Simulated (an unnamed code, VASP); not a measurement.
One calculation of InSb, two programs

```
In Sb
1.0
     0.00820    3.27951    3.27951
     3.27951    0.00820    3.27951
     3.28771    3.28771    0.00000
In Sb
1 1
Cartesian
  0.0000 0.0000 0.0029
  1.6439 1.6439 1.6368
```

Change from the starting cell: shear_xy strain +0.5%.

Alike in both runs: task single point; functional r2SCAN; k mesh 6 × 6 × 6; occupations fermi-dirac, width 0.02 eV; no spin polarisation.

|  | VASP | unnamed code |
| --- | --- | --- |
| version | VASP 6.6.1 | unnamed code |
| potentials or method | VASP PAW PBE potentials, release 64 (In_d, Sb) | plane waves, PAW |
| plane-wave cutoff (eV) | 550 | 500 |
| valence electrons in the cell | 18 | 28 |

|  | VASP | unnamed code | unnamed code less VASP |
| --- | --- | --- | --- |
| pressure (GPa) | 0.0 | 0.0 | +0.02 |
| traceless stress, the component that is largest in VASP (GPa) | -0.12 | -0.12 | +0.001 |

VASP's potentials were made for PBE, not for r2SCAN. The functional is the same, so the differences come from potentials, cutoffs and numerics. VASP's potentials hold 18 valence electrons a cell and the unnamed code's 28, so a difference there can come from the potentials and not from the codes.

Neither program's run includes spin-orbit coupling.

How long it took:

- unnamed code: 17 s of wall time on 2 threads of an Arm Neoverse N1, started by `dft run input.yaml --threads 2 --pin off --max-ram 2211MiB --backend cpu --events-out ev --progress --plain --runs-dir out`.

Each run was timed once on a shared host, so it is rough. A run may also have computed things that aren't shown. The unnamed code was a development build. These times show the scale of the cost.
